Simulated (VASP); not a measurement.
Wanted: the native input for a VASP 6.6.1 run.

```yaml
Task: single point
Functional: PBEsol
Potentials_or_basis: VASP PAW PBE potentials, release 64 (Pt)
Cutoff: 500 eV
k_mesh: 20 × 20 × 20
Occupations: gaussian, width 0.1 eV
Spin: no spin polarisation
Dipole_correction: no
Further_INCAR_settings: ALGO = Normal; EDIFF = 1e-06; NBANDS = 11
```

The structure of Pt lies in POSCAR:

```
Pt
1.0
    0.0000000000      1.9590289795      1.9590289795
    1.9590289795      0.0000000000      1.9590289795
    1.9590289795      1.9590289795      0.0000000000
Pt
1
Direct
    0.0000000000      0.0000000000      0.0000000000
```

These files were run (other wordings do the same):

INCAR

```
PREC = Accurate ; ENCUT = 500
EDIFF = 1E-6 ; ISMEAR = 0
SIGMA = 0.1 ; LREAL = F
LASPH = T ; NELM = 120
ALGO = Normal ; ISIF = 2
LWAVE = F ; LCHARG = F
GGA = PS ; NBANDS = 11
GGA_COMPAT = F
```

KPOINTS

```
Automatic mesh
0
Gamma
  20 20 20
```

Potentials or basis: VASP PAW PBE potentials, release 64 (Pt).

Launch:

```bash
$ cat potpaw_PBE.64/Pt/POTCAR > POTCAR
$ mpirun -np 1 vasp_std > vasp.out
```

It gave:

The pressure is -0.4 GPa and the band gap on the k mesh is zero (bands 5 and 6 overlap by 2.25 eV).

Caveat: the PAW data sets were made with another functional, which shifts forces and pressure a little; spin-orbit coupling is left out, which moves the levels of the heavy elements.

Wall time 28 s on 1 thread of Intel Xeon 8481C, with other jobs on the host, peak memory 0.16 GiB.
